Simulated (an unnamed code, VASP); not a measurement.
# One calculation of NbN, two programs

File INCAR:

```
ALGO = Normal ; EDIFF = 1E-8
ENCUT = 520 ; GGA_COMPAT = False
ISIF = 2 ; ISMEAR = -1
LASPH = True ; LCHARG = False
LEFG = True ; LREAL = False
LWAVE = False ; NBANDS = 16
NELM = 120 ; PREC = Accurate
SIGMA = 0.08
```

File KPOINTS:

```
k-points
0
Gamma
  13 13 13
```

POSCAR

```
NbN
1.0
    0.0000000000      2.1945000000      2.2603350000
    2.1945000000      0.0000000000      2.2603350000
    2.1945000000      2.1945000000      0.0000000000
Nb N
1 1
Direct
    0.5000000000      0.5000000000      0.5000000000
    0.0000000000      0.0000000000      0.0000000000
```

Input for the unnamed code:

```yaml
crystal:
  lattice:
    - [0.0, 2.1945, 2.260335]
    - [2.1945, 0.0, 2.260335]
    - [2.1945, 2.1945, 0.0]
  atoms:
    - { symbol: Nb, position: [0.5, 0.5, 0.5] }
    - { symbol: "N", position: [0.0, 0.0, 0.0] }
kpoints:
  mp_grid: { grid: [13, 13, 13] }
scf:
  occupations: { method: fermi_dirac, width: 0.08 }
hamiltonian:
  xc: lda
  pseudopotentials: { kind: paw }
output:
  forces: true
  stress: true
  eigenvalues: true
  efg: { contact_densities: true }
```

Change from the starting cell: zz strain of +3 %, PAW files.

Alike in both runs: task electric field gradients; functional LDA; k mesh 13 × 13 × 13; occupations fermi-dirac, width 0.08 eV; no spin polarisation.

```csv
,VASP,unnamed code
version,VASP 6.6.1,unnamed code
potentials or method,"VASP PAW LDA potentials, release 64 (Nb_sv, N)","PAW with the unnamed code's default frozen-core files, scalar-relativistic"
plane-wave cutoff (eV),520,420
valence electrons in the cell,18,18
```

VASP gave:

* pressure (GPa): -15.7
* traceless stress, the component that is largest in VASP (GPa): -9.26
* size of Vzz on the site where it differs most (V/Å²): 52.5

Problem. Which values does the unnamed code return?

Solution. Pressure (GPa): -15.7; traceless stress, the component that is largest in VASP (GPa): -9.23; size of Vzz on the site where it differs most (V/Å²): 50.3.

LDA's correlation is that of Perdew and Zunger in VASP and of Perdew and Wang (1992) in the unnamed code.

Cost of the runs:

|  | unnamed code | VASP |
| --- | --- | --- |
| wall time | 2.9 s | not given |
| run on | 1 thread | 1 core |
| processor | Intel Xeon 6975P-C (Granite Rapids) | Intel Xeon 6975P-C |
| launch command | `dft run input.yaml --threads 1 --pin off --max-ram 3072MiB --backend cpu --events-out ev --progress --plain --runs-dir out` | `mpirun -np 1 vasp_std > vasp.out` |

Each run was timed once on a host shared with other jobs, which can slow it. A run may also have computed things that aren't shown. The unnamed code was a development build. These times show the scale of the cost.
